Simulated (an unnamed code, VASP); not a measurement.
Two plane-wave programs on Sn3Se2

```
Sn Se
1.0
     3.08274    1.77982    8.67796
    -3.08274    1.77982    8.67796
     0.00000   -3.55965    8.67796
Sn Se
6 4
Direct
  0.61552 0.88448 0.25000
  0.25000 0.61552 0.88448
  0.88448 0.25000 0.61552
  0.38448 0.11552 0.75000
  0.75000 0.38448 0.11552
  0.11552 0.75000 0.38448
  0.32039 0.32039 0.32039
  0.17961 0.17961 0.17961
  0.67961 0.67961 0.67961
  0.82039 0.82039 0.82039
```

Alike in both runs: functional PBE; k mesh 6 × 6 × 6; occupations gaussian, width 0.1 eV; no spin polarisation.

The unnamed code relaxed the structure, and its values are those at the end. VASP's run is a single point on that final structure, the one shown.

```csv
,VASP,unnamed code
version,VASP 6.6.1,unnamed code
potentials or method,"VASP PAW PBE potentials, release 64 (Sn_d, Se)","scalar-relativistic, plane waves, PAW"
plane-wave cutoff (eV),520,420
valence electrons in the cell,108,148
```

|  | VASP | unnamed code | unnamed code less VASP |
| --- | --- | --- | --- |
| gap on the k mesh at the Fermi level (eV) | none | none | - |
| pressure (GPa) | 0.0 | 0.0 | +0.01 |

A gap of «none» marks a metal or a gap that the smearing closes. VASP's potentials hold 108 valence electrons a cell and the unnamed code's 148, so a difference there can come from the potentials and not from the codes.

Cost of the runs:

|  | unnamed code | VASP |
| --- | --- | --- |
| wall time | 187 s | not given |
| run on | 1 thread | 1 core |
| processor | Intel Xeon Platinum 8488C (Sapphire Rapids) | Intel Xeon 8259CL |
| launch command | `dft run input.yaml --threads 1 --pin off --max-ram 2560MiB --backend cpu --events-out ev --progress --plain --runs-dir out` | `mpirun -np 1 vasp_std > vasp.out` |

Each run was timed once on a host shared with other jobs, which can slow it. The unnamed code's time covers its whole relaxation, of 5 steps. The unnamed code was a development build. These times show the scale of the cost.
